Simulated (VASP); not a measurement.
Input of a VASP 6.6.1 run:

INCAR

```
SYSTEM = Si2W
PREC     = Accurate       ! precision mode
ENCUT    = 520            ! plane-wave cutoff, eV
EDIFF    = 1E-6           ! SCF threshold, eV
ISMEAR   = 0              ! smearing method
SIGMA    = 0.1            ! smearing width, eV
LREAL    = .FALSE.        ! projectors in reciprocal space
LASPH    = .TRUE.         ! aspherical terms in the spheres
NELM     = 60             ! most SCF steps
ALGO     = Normal         ! electronic algorithm
ISIF     = 2              ! what is computed and relaxed
LWAVE    = .FALSE.        ! write WAVECAR
LCHARG   = .FALSE.        ! write CHGCAR
GGA      = PE             ! functional
NBANDS   = 31             ! bands
```

The input KPOINTS:

```
regular mesh
0
G
  12 12 6
  0 0 0
```

POSCAR

```
Si2W
1.0
    3.1805603846      0.0000000000      0.0000000000
    0.0000000000      3.2420018973      0.0000000000
    0.0000000000      0.0000000000      7.8847788414
Si W
4 2
Direct
    0.0000000000      0.0000000000      0.3343915200
    0.5000000000      0.5000000000      0.1656084800
    0.5000000000      0.5000000000      0.8343915200
    0.0000000000      0.0000000000      0.6656084800
    0.0000000000      0.0000000000      0.0000000000
    0.5000000000      0.5000000000      0.5000000000
```

Potentials or basis: VASP PAW PBE potentials, release 64 (Si, W_sv).

The run is started by

```bash
$ cat potpaw_PBE.64/Si/POTCAR potpaw_PBE.64/W_sv/POTCAR > POTCAR
$ mpirun -np 1 vasp_std > vasp.out
```

(1) What does it give for the largest force?

(2) Estimate the pressure.

(3) Predict the band gap on the k mesh.

## Answers

(1) 0.004 eV/Å.

(2) 2.0 GPa.

(3) zero (bands 22 and 23 overlap by 1.12 eV).

Caveat: the cell differs from its parent crystal (uniaxial strain along a: -1.5 %, then relaxed in part); the stress differs along the axes, from 0 to 6 GPa; spin-orbit coupling is left out, which moves the levels of the heavy elements.

Run time: the PBE single point behind this (6 atoms in its input) took 2.7 min of wall time on one MPI rank of Intel Xeon 6975P-C (Granite Rapids). The host was shared with other jobs, which can slow a run.
